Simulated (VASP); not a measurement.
Write the native input for VASP 6.6.1 that does the following.

```
Task                   : single point
Functional             : r2SCAN
Potentials or basis    : VASP PAW PBE potentials, release 64 (Yb, Os)
Cutoff                 : 520 eV
k mesh                 : 10 × 10 × 10
Occupations            : gaussian, width 0.05 eV
Spin                   : no spin polarisation
Dipole correction      : no
Further INCAR settings : ALGO = Normal; EDIFF = 1e-06; NBANDS = 23
```

Crystal: YbOs.

```xyz
2
Lattice="3.3716 0.0000 0.0000 0.0000 3.3716 0.0000 0.0000 0.0000 3.3716" Properties=species:S:1:pos:R:3 pbc="T T T"
Yb    0.0000    0.0000    0.0000
Os    1.6858    1.6858    1.6858
```

This cell differs from its parent crystal: volume scaled by 1.040.

The input as run:

POSCAR

```
YbOs
1.0
    3.3715550464      0.0000000000      0.0000000000
    0.0000000000      3.3715550464      0.0000000000
    0.0000000000      0.0000000000      3.3715550464
Yb Os
1 1
Direct
    0.0000000000      0.0000000000      0.0000000000
    0.5000000000      0.5000000000      0.5000000000
```

INCAR.step1

```
SYSTEM = YbOs
PREC     = Accurate       ! precision mode
ENCUT    = 520            ! plane-wave cutoff, eV
ISMEAR   = 0              ! smearing method
SIGMA    = 0.05           ! smearing width, eV
LREAL    = .FALSE.        ! projectors in reciprocal space
LASPH    = .TRUE.         ! aspherical terms in the spheres
NELM     = 100            ! most SCF steps
NBANDS   = 23             ! bands
GGA      = PE             ! functional
ALGO     = Normal         ! electronic algorithm
EDIFF    = 1E-4           ! SCF threshold, eV
LWAVE    = .TRUE.         ! write WAVECAR
LCHARG   = .FALSE.        ! write CHGCAR
```

INCAR.step2

```
SYSTEM = YbOs
PREC     = Accurate       ! precision mode
ENCUT    = 520            ! plane-wave cutoff, eV
EDIFF    = 1E-6           ! SCF threshold, eV
ISMEAR   = 0              ! smearing method
SIGMA    = 0.05           ! smearing width, eV
LREAL    = .FALSE.        ! projectors in reciprocal space
LASPH    = .TRUE.         ! aspherical terms in the spheres
NELM     = 100            ! most SCF steps
ALGO     = Normal         ! electronic algorithm
ISIF     = 2              ! what is computed and relaxed
LWAVE    = .FALSE.        ! write WAVECAR
LCHARG   = .FALSE.        ! write CHGCAR
METAGGA  = R2SCAN         ! meta-GGA
LMIXTAU  = .TRUE.       
NBANDS   = 23             ! bands
ISTART   = 1
```

KPOINTS

```
Automatic mesh
0
G
  10 10 10
  0 0 0
```

Potentials or basis: VASP PAW PBE potentials, release 64 (Yb, Os).

Command:

```bash
$ cat potpaw_PBE.64/Yb/POTCAR potpaw_PBE.64/Os/POTCAR > POTCAR
$ cp INCAR.step1 INCAR
$ mpirun -np 1 vasp_std > vasp.out
$ cp INCAR.step2 INCAR
$ mpirun -np 1 vasp_std > vasp.out
```

Results of the run:

```
Pressure               : -4.2 GPa
Band gap on the k mesh : zero (band 16 reaches 5.37 eV, above the bottom of band 17 at 3.60 eV)
```

Caveat: the PAW data sets were made with another functional, which shifts forces and pressure a little; spin-orbit coupling is left out, which moves the levels of the heavy elements; without U or exact exchange the f levels are misplaced, which can close gaps and shift moments and volumes.

Run time: 2.7 min on 1 thread of Intel(R) Xeon(R) Platinum 8488C (Sapphire Rapids), on a shared host, peak memory 0.22 GiB.
